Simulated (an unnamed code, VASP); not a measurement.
# TePb, level by level in two programs

```
CELL_PARAMETERS angstrom
0.00000 3.20931 3.20931
3.20931 0.00000 3.20931
3.20931 3.20931 0.00000
ATOMIC_POSITIONS crystal
Pb 0.00000 0.00000 0.00000
Te 0.50000 0.50000 0.50000
```

Single points on this cell with VASP 6.6.1 and the unnamed code. Each row is one pair of runs. Alike in all rows: smearing: fermi-dirac, width 0.05 eV; VASP's potentials, cutoff: VASP PAW PBE potentials, release 64 (Pb_d, Te), 520 eV.

| level | spin | k mesh | unnamed code's potentials, cutoff | pressure (GPa), VASP | pressure (GPa), the unnamed code |
| --- | --- | --- | --- | --- | --- |
| r2SCAN | non-collinear, zero start, SOC | 7 × 7 × 7 | unnamed-code PAW, 500 eV | 2.4 | 2.2 |
| PBE-based screened hybrid | off | 4 × 4 × 4 | unnamed-code PAW, 420 eV | 2.1 | 2.3 |
| r2SCAN+D3(BJ) | off | 7 × 7 × 7 | unnamed-code PAW, 500 eV | 1.6 | 1.6 |

Pressure (GPa): the two programs differ by at most 0.2.

VASP's potentials hold 20 valence electrons a cell and the unnamed code's 30, so a difference there can come from the potentials and not from the codes.

The k mesh is coarse in some rows, so the values compare programs but aren't converged.

The unnamed code was a development build.
